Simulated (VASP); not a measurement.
# WC in VASP: further runs, part 2 of 2

VASP 6.6.1.

## (4) Single point, PBE

This run uses another cell than the first one, of 10.38 Å³/atom.

INCAR reads:

```
ALGO = Normal ; EDIFF = 1E-6
ENCUT = 520 ; GGA = PE
ISIF = 2 ; ISMEAR = 1
LASPH = True ; LCHARG = False
LREAL = False ; LWAVE = False
NBANDS = 16 ; NELM = 80
PREC = Accurate ; SIGMA = 0.1
```

KPOINTS reads:

```
k-points
0
Gamma
  17 17 15
```

POSCAR reads:

```
WC
1.0
    2.9065000000      0.0000000000      0.0000000000
   -1.4532500000      2.5171028361      0.0000000000
    0.0000000000      0.0000000000      2.8366000000
W C
1 1
Direct
    0.0059450000      0.0066780000      0.0194740000
    0.6820890000      0.3248480000      0.5199400000
```

Potentials or basis: VASP PAW PBE potentials, release 64 (W_sv, C).

The run is started by

```sh
$ cat potpaw_PBE.64/W_sv/POTCAR potpaw_PBE.64/C/POTCAR > POTCAR
$ mpirun -np 1 vasp_std > vasp.out
```

OUTCAR:

```text
EDIFF = 1E-6
   ENCUT = 520
   GGA = PE
   ISIF = 2
   ISMEAR = 1
   LASPH = True
   LREAL = False
   NELM = 80
   PREC = Accurate

 ion  position               nearest neighbor table
   1  0.006  0.007  0.019-   2 2.15   2 2.15   2 2.22   2 2.22   2 2.23   2 2.23
   2  0.682  0.325  0.520-   1 2.15   1 2.15   1 2.22   1 2.22   1 2.23   1 2.23

  LATTYP: Found a hexagonal cell.
 ALAT       =     2.9065000000
 C/A-ratio  =     0.9759504559

  Lattice vectors:

 A1 = (   2.9065000000,   0.0000000000,   0.0000000000)
 A2 = (  -1.4532500000,   2.5171028361,   0.0000000000)
 A3 = (   0.0000000000,   0.0000000000,   2.8366000000)

Analysis of symmetry for initial positions (statically):
=====================================================================
 Subroutine PRICEL returns:
 Original cell was already a primitive cell.

 Routine SETGRP: Setting up the symmetry group for a
 hexagonal supercell.

 Subroutine GETGRP returns: Found  1 space group operations
 (whereof  1 operations were pure point group operations)
 out of a pool of 24 trial point group operations.

The static configuration has the point symmetry C_1 .

Analysis of symmetry for dynamics (positions and initial velocities):
=====================================================================
 Subroutine PRICEL returns:
 Original cell was already a primitive cell.

 Routine SETGRP: Setting up the symmetry group for a
 hexagonal supercell.

 Subroutine GETGRP returns: Found  1 space group operations
 (whereof  1 operations were pure point group operations)
 out of a pool of 24 trial point group operations.

The dynamic configuration has the point symmetry C_1 .

 Subroutine INISYM returns: Found  1 space group operations
 (whereof  1 operations are pure point group operations),
[... 105 lines left out ...]
   TEBEG  =    0.0;   TEEND  =   0.0 temperature during run
   PSTRESS=    0.0 pullay stress
   NELECT =      18.0000    total number of electrons
   NUPDOWN=      -1.0000    fix difference up-down
   EMIN   =  10.00;   EMAX   =-10.00  energy-range for DOS
   EFERMI =   0.00;   METHOD = LEGACY
   ISMEAR =     1;   SIGMA  =   0.10  broadening in eV -4-tet -1-fermi 0-gaus
   EFERMI_NEDOS =   21; number of points for ismear=-14 and -15
   IALGO  =     38    algorithm
   IMIX   =      4    mixing-type and parameters
     AMIX     =   0.40;   BMIX     =  1.00
     AMIX_MAG =   1.60;   BMIX_MAG =  1.00
  volume/ion in A,a.u.               =      10.38        70.02
  Fermi-wavevector in a.u.,A,eV,Ry     =   1.561262  2.950358 33.164744  2.437540
  Thomas-Fermi vector in A             =   2.664353
   LORBIT       =      0    0 simple, 1 ext, 2 COOP (PROOUT), +10 PAW based schemes
   GGA     = PE    functional components
   LHFCALC =     F    Hartree Fock is set to
   AEXX    =    0.0000 exact exchange contribution
   IVDW    =     0    specifies the selected vdW correction
   LEPSILON=     F    determine dielectric tensor
   LRPA    =     F    only Hartree local field effects (RPA)
 non-spin polarized calculation
 Methfessel and Paxton  Order N= 1 SIGMA  =   0.10
  energy-cutoff  :      520.00
  volume of cell :       20.75
 maximum number of plane-waves:       581
 NGX is ok and might be reduce to    24

 number of electron      18.0000000 magnetization

 Free energy of the ion-electron system (eV)
  ---------------------------------------------------
  ext. energy  EPLUGINS =         0.00000000
  ---------------------------------------------------
  free energy    TOTEN  =       -22.41026406 eV

  energy without entropy =      -22.41031965  energy(sigma->0) =      -22.41028259

 E-fermi :  11.0419     XC(G=0): -13.7989

 val. band max:       11.0393365118   @ k =   0.2941   0.2353   0.0000
 cond. band min:      11.0425326675   @ k =  -0.0588   0.4706   0.4667
 fundamental gap:      0.0031961557
 Fermi energy:        11.0418735367

 k-point     1 :       0.0000    0.0000    0.0000
  band No.  band energies     occupation
      1     -62.9229      2.00000
      2     -26.9060      2.00000
      3     -26.8064      2.00000
      4     -26.7991      2.00000
      5      -3.3723      2.00000
      6       6.7376      2.00000
[... 433 lines left out ...]
      3     -26.9892      2.00000
      4     -26.7968      2.00000
      5      -0.1677      2.00000
      6       4.1881      2.00000
[... 8 lines left out ...]
     15      23.9692      0.00000
     16      28.8592      0.00000

 [... further k-points ...]
[... 5 lines left out ...]
  --------------------------------------------------------------------------------------
  -------------------------------------------------------------------------------------
  Total        1.1418433      0.7085930      0.9978604     -0.2879277     -0.0027270      0.0037705
  in kB       88.1551570     54.7063924     77.0390629    -22.2292409     -0.2105340      0.2910952
  external PRESSURE =      73.3002041 kB  Pullay stress =       0.0000000 kB

 VOLUME and BASIS-vectors are now :
 -----------------------------------------------------------------------------
  energy-cutoff  :      520.00
  volume of cell :       20.75
      direct lattice vectors                 reciprocal lattice vectors
     2.906500000  0.000000000  0.000000000     0.344056425  0.198641070  0.000000000
    -1.453250000  2.517102836  0.000000000     0.000000000  0.397282139  0.000000000
     0.000000000  0.000000000  2.836600000     0.000000000  0.000000000  0.352534725

 POSITION                                       TOTAL-FORCE (eV/Angst)
 -----------------------------------------------------------------------------------
      0.00757      0.01681      0.05524         0.819919     -0.612011      0.019035
      1.51041      0.81768      1.47486        -0.819919      0.612011     -0.019035
 -----------------------------------------------------------------------------------
    total drift:                               -0.000104      0.000066     -0.000018

  FREE ENERGIE OF THE ION-ELECTRON SYSTEM (eV)
  ---------------------------------------------------
  free  energy   TOTEN  =       -22.4102640625 eV

  energy  without entropy=      -22.4103196495  energy(sigma->0) =      -22.41028259
```

OSZICAR:

```text
N       E                     dE             d eps       ncg     rms          rms(c)
DAV:   1     0.110024193864E+03    0.11002E+03   -0.93960E+03 69472   0.125E+03
DAV:   2    -0.222351376378E+02   -0.13226E+03   -0.12776E+03 81968   0.338E+02
DAV:   3    -0.254696816143E+02   -0.32345E+01   -0.32225E+01 77568   0.502E+01
DAV:   4    -0.254866301043E+02   -0.16948E-01   -0.16948E-01 89792   0.409E+00
DAV:   5    -0.254867557082E+02   -0.12560E-03   -0.12560E-03 77272   0.334E-01    0.325E+01
DAV:   6    -0.224918648522E+02    0.29949E+01   -0.57946E+00 85536   0.259E+01    0.859E+00
DAV:   7    -0.224382886744E+02    0.53576E-01   -0.43582E-01 72296   0.504E+00    0.625E+00
DAV:   8    -0.224116099009E+02    0.26679E-01   -0.63225E-02 79200   0.214E+00    0.108E+00
DAV:   9    -0.224103239957E+02    0.12859E-02   -0.32517E-03 77184   0.431E-01    0.121E-01
DAV:  10    -0.224102664734E+02    0.57522E-04   -0.30583E-04 84584   0.196E-01    0.656E-02
DAV:  11    -0.224102649830E+02    0.14904E-05   -0.14288E-05 81048   0.338E-02    0.957E-03
DAV:  12    -0.224102640625E+02    0.92052E-06   -0.29687E-06 76392   0.156E-02
   1 F= -.22410264E+02 E0= -.22410283E+02  d E =0.555870E-04
```

stdout:

```text
POSCAR found type information on POSCAR W C
 POSCAR found :  2 types and       2 ions
 scaLAPACK will be used
 LDA part: xc-table for (Slater+PW92), standard interpolation
 POSCAR, INCAR and KPOINTS ok, starting setup
 FFT: planning ... GRIDC
 FFT: planning ... GRID_SOFT
 FFT: planning ... GRID
 WAVECAR not read
 entering main loop
```

Wall time 4.2 min (1 thread of Intel Xeon Platinum 8488C (Sapphire Rapids), shared host); peak memory 0.76 GiB.

What came out:

| Quantity | Value |
| --- | --- |
| Free energy | -22.4103 eV |
| Pressure | 7.3 GPa |
| Largest force | 1.023 eV/Å |
| Band gap on the k mesh | zero (bands 9 and 10 overlap by 1.27 eV) |

Forces in eV/Å, atoms in the order of the input:
```
W    0.820 -0.612  0.019
C   -0.820  0.612 -0.019
```

Caveat: the cell stands under pressure; spin-orbit coupling is left out, which moves the levels of the heavy elements; forces of over 1 eV/Å act on the atoms, so gaps and moduli don't describe the material at rest.

## (5) Single point, r2SCAN0+D3(BJ)

This run uses another cell than the first one, of 10.38 Å³/atom.

POSCAR reads:

```
WC
1.0
    2.9065000000      0.0000000000      0.0000000000
   -1.4532500000      2.5171028361      0.0000000000
    0.0000000000      0.0000000000      2.8366000000
W C
1 1
Direct
    0.0000000000      0.0000000000      0.0000000000
    0.6666666667      0.3333333333      0.5000000000
```

INCAR.step1 reads:

```
SYSTEM = WC
PREC = Accurate
ENCUT = 580
EDIFF = 1E-5
ISMEAR = 0
SIGMA = 0.01
LREAL = .False.
LASPH = .True.
NELM = 120
ALGO = Normal
ISIF = 2
LWAVE = .True.
LCHARG = .False.
NBANDS = 16
GGA = PE
GGA_COMPAT = .False.
```

INCAR.step2 reads:

```
SYSTEM = WC
PREC = Accurate
ENCUT = 580
EDIFF = 1E-6
ISMEAR = 0
SIGMA = 0.01
LREAL = .False.
LASPH = .True.
NELM = 120
ALGO = Normal
ISIF = 2
LWAVE = .False.
LCHARG = .False.
METAGGA = R2SCAN
LHFCALC = .True.
AEXX = 0.25
LMIXTAU = .True.
PRECFOCK = Normal
IVDW = 12
VDW_S6 = 1.0
VDW_S8 = 1.1846
VDW_A1 = 0.4534
VDW_A2 = 5.8972
NBANDS = 16
ISTART = 1
GGA_COMPAT = .False.
```

KPOINTS reads:

```
regular mesh
0
Gamma
  5 5 5
  0 0 0
```

The run is started by

```sh
$ cat potpaw_PBE.64/W_sv/POTCAR potpaw_PBE.64/C/POTCAR > POTCAR
$ cp INCAR.step1 INCAR
$ mpirun -np 1 vasp_std > vasp.out
$ cp INCAR.step2 INCAR
$ mpirun -np 1 vasp_std > vasp.out
```

It took 21 min on 1 thread of Oxide Virtual Turin-like, shared host; peak memory 0.14 GiB.

The run converged, but its numbers aren't listed here, since they failed a check.

Caveat: the k points lie up to 0.50 Å⁻¹ apart, too coarse for converged energies and pressures of a metal; the PAW data sets were made with another functional, which shifts forces and pressure a little; spin-orbit coupling is left out, which moves the levels of the heavy elements.

## (6) Overview

```csv
level,potentials or basis,U,cell,k mesh,cutoff (eV),smearing,gap on the mesh (eV),pressure (GPa)
PBE+U,"VASP PAW PBE potentials, release 64 (W_sv, C_h)",W d U = 3.0 eV,"a = 2.925, b = 2.925, c = 2.845 Å, angles 90.0, 90.0, 120.0°, 2 atoms, atomic positions A",10 × 10 × 9,1300,fermi-dirac 0.05 eV,none,7.0
PBEsol+U,"VASP PAW PBE potentials, release 64 (W_sv, C_h)",W d U = 3.5 eV,"a = 2.902, b = 2.902, c = 2.826 Å, angles 90.0, 90.0, 120.0°, 2 atoms, atomic positions A",10 × 10 × 9,1300,fermi-dirac 0.05 eV,none,8.6
PBE,"VASP PAW PBE potentials, release 64 (W_sv, C)",-,"a = 2.906, b = 2.907, c = 2.837 Å, angles 90.0, 90.0, 120.0°, 2 atoms, atomic positions B",17 × 17 × 15,520,methfessel-paxton 0.1 eV,none,7.3
```

Alike in all rows: task single point; no spin polarisation.

Caveats: the cell stands under pressure; spin-orbit coupling is left out, which moves the levels of the heavy elements; U without spin polarisation on a metal has little footing (at least some runs); the U is typed as a test and isn't derived for this compound (at least some runs); the PAW data sets were made with another functional, which shifts forces and pressure a little (at least some runs); forces of over 1 eV/Å act on the atoms, so gaps and moduli don't describe the material at rest (at least some runs).

Absolute energies hang on the potentials; compare differences alone.

The gap in the log of VASP goes by the Fermi energy; the results here count the filled bands.